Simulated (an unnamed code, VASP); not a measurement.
# HfC: VASP beside the unnamed code

```
CELL_PARAMETERS angstrom
0.00000 2.32500 2.34825
2.32500 0.00000 2.34825
2.32500 2.32500 0.00000
ATOMIC_POSITIONS crystal
Hf 0.50000 0.50000 0.50000
C 0.00000 0.00000 0.00000
```

Change from the starting cell: zz strain of +1 %, PAW files.

Alike in both runs: task electric field gradients; functional PBEsol; k mesh 15 × 15 × 15; occupations fermi-dirac, width 0.05 eV; no spin polarisation.

|  | VASP | unnamed code |
| --- | --- | --- |
| version | VASP 6.6.1 | unnamed code |
| potentials or method | VASP PAW PBE potentials, release 64 (Hf_pv, C) | PAW with the unnamed code's default frozen-core files, scalar-relativistic |
| plane-wave cutoff (eV) | 520 | 420 |
| valence electrons in the cell | 14 | 30 |

|  | VASP | unnamed code | unnamed code less VASP |
| --- | --- | --- | --- |
| pressure (GPa) | -9.2 | -8.7 | +0.48 |
| traceless stress, the component that is largest in VASP (GPa) | -2.37 | -2.33 | +0.039 |
| size of Vzz on the site where it differs most (V/Å²) | 30.9 | 36.7 | +5.80 |

VASP's potentials were made for PBE, not for PBEsol. VASP's potentials hold 14 valence electrons a cell and the unnamed code's 30, so a difference there can come from the potentials and not from the codes.

Neither program's run includes spin-orbit coupling.

Time and hardware:

|  | VASP | unnamed code |
| --- | --- | --- |
| wall time | not given | 9.3 s |
| run on | 1 core | 1 thread |
| processor | Intel Xeon Platinum 8259CL (Skylake/Cascade Lake) | Arm Neoverse V2 |
| launch command | `mpirun -np 1 vasp_std > vasp.out` | `dft run input.yaml --threads 1 --pin off --max-ram 3072MiB --backend cpu --events-out ev --progress --plain --runs-dir out` |

Each time is that of a single run on a shared host, so it is rough. A time includes anything else that the run computed. The unnamed code was a development build. These times show the scale of the cost.
